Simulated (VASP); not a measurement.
Write the native input for VASP 6.6.1 that does the following.

```yaml
Task: electric field gradients
Functional: PBE
Potentials_or_basis: VASP PAW PBE potentials, release 64 (Au)
Cutoff: 400 eV
k_mesh: 14 × 14 × 14
Occupations: fermi-dirac, width 0.03 eV
Spin: no spin polarisation
Dipole_correction: no
Further_INCAR_settings: ALGO = Normal; EDIFF = 1e-08; NBANDS = 12
```

The structure of Au lies in POSCAR:

```
Au
1.0
    0.0000000000      2.1193136282      2.1193136282
    2.1193136282      0.0000000000      2.1193136282
    2.1193136282      2.1193136282      0.0000000000
Au
1
Direct
    0.0000000000      0.0000000000      0.0000000000
```

These files were run (other wordings do the same):

INCAR

```
  PREC = Accurate
  ENCUT = 400
  EDIFF = 1E-8
  ISMEAR = -1
  SIGMA = 0.03
  LREAL = False
  LASPH = True
  NELM = 120
  ALGO = Normal
  ISIF = 2
  LWAVE = False
  LCHARG = False
  GGA = PE
  LEFG = True
  NBANDS = 12
  GGA_COMPAT = False
```

KPOINTS

```
regular mesh
0
Gamma
  14 14 14
```

Potentials or basis: VASP PAW PBE potentials, release 64 (Au).

Command:

```bash
$ cat potpaw_PBE.64/Au/POTCAR > POTCAR
$ mpirun -np 1 vasp_std > vasp.out
```

It gave:

* Pressure: -6.9 GPa
* Band gap on the k mesh: zero (an odd number of electrons rules out a gap without spin polarisation)
* Largest electric field gradient by atom: under 0.05 V/Å² on every atom

Caveat: the cell stands under tension; spin-orbit coupling is left out, which moves the levels of the heavy elements.

Wall time 13 s on 1 thread of Intel Xeon 8481C (shared host), peak memory 0.13 GiB.
